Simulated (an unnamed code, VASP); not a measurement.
## GeSO: VASP beside the unnamed code

The input INCAR:

```
SYSTEM = GeSO
  ALGO = Normal
  DIPOL = 0.5 0.5 0.310
  EDIFF = 1E-7
  ENCUT = 520
  IDIPOL = 3
  ISIF = 2
  ISMEAR = -1
  LASPH = .True.
  LCHARG = .False.
  LDIPOL = .True.
  LREAL = .False.
  LWAVE = .False.
  NBANDS = 20
  NELM = 60
  PREC = Accurate
  SIGMA = 0.02
```

KPOINTS

```
k-points
0
Gamma
  12 12 1
  0 0 0
```

The input POSCAR:

```
GeSO
1.0
    3.0884564732      0.0000000000      0.0000000000
   -1.5442282366      2.6746817643      0.0000000000
    0.0000000000      0.0000000000     29.0143240024
Ge O S
1 1 1
Direct
    0.3333333333      0.6666666667      0.3161502629
    0.6666666667      0.3333333333      0.3524214481
    0.6666666667      0.3333333333      0.2620031320
```

Input for the unnamed code:

```yaml
crystal:
  lattice:
    - [3.0884564732, 0.0, 0.0]
    - [-1.5442282366, 2.6746817643, 0.0]
    - [0.0, 0.0, 29.0143240024]
  atoms:
    - { symbol: Ge, position: [0.3333333333, 0.6666666667, 0.3161502629] }
    - { symbol: O, position: [0.6666666667, 0.3333333333, 0.3524214481] }
    - { symbol: S, position: [0.6666666667, 0.3333333333, 0.262003132] }
  periodic: [true, true, false]
kpoints:
  mp_grid: { grid: [12, 12, 1] }
  band_path:
    path:
      - [0.0, 0.0, 0.0]
      - [0.5, 0.0, 0.0]
      - [0.3333333333, 0.3333333333, 0.0]
      - [0.0, 0.0833333333, 0.0]
    npoints: 1
hamiltonian:
  xc: lda
scf:
  occupations: { method: fermi_dirac, width: 0.02 }
  n_extra_bands: 4
output:
  forces: true
  stress: true
  eigenvalues: true
  write_density: true
  write_potential: true
  elf: true
  volumetric_format: npy
```

Alike in both runs: task single point; functional LDA; k mesh 12 × 12 × 1; occupations fermi-dirac, width 0.02 eV; no spin polarisation.

|  | VASP | unnamed code |
| --- | --- | --- |
| version | VASP 6.6.1 | unnamed code |
| potentials or method | VASP PAW LDA potentials, release 64 (Ge_d, O, S) | plane waves, PAW |
| plane-wave cutoff (eV) | 520 | 420 |
| valence electrons in the cell | 26 | 26 |

|  | VASP | unnamed code | unnamed code less VASP |
| --- | --- | --- | --- |
| rms of the force components (eV/Å) | 0.206 | 0.231 | +0.0245 |

LDA's correlation is that of Perdew and Zunger in VASP and of Perdew and Wang (1992) in the unnamed code. Atom by atom the forces differ by 0.028 eV/Å (rms over components). The unnamed code's warnings: xc potential rough in thin density.

Cost of the runs:

|  | VASP | unnamed code |
| --- | --- | --- |
| wall time | not given | 2.8 s |
| run on | 1 core | 4 threads |
| processor | Intel Xeon Platinum 8488C (Sapphire Rapids) | Intel Xeon Platinum 8488C (Sapphire Rapids) |
| launch command | `mpirun -np 1 vasp_std > vasp.out` | `dft run input.yaml --threads 4 --pin off --max-ram 5529MiB --backend cpu --events-out ev --progress --plain --runs-dir out` |

Each run was timed once on a shared host, so it is rough. A time includes anything else that the run computed. The unnamed code was a development build. These times show the scale of the cost.
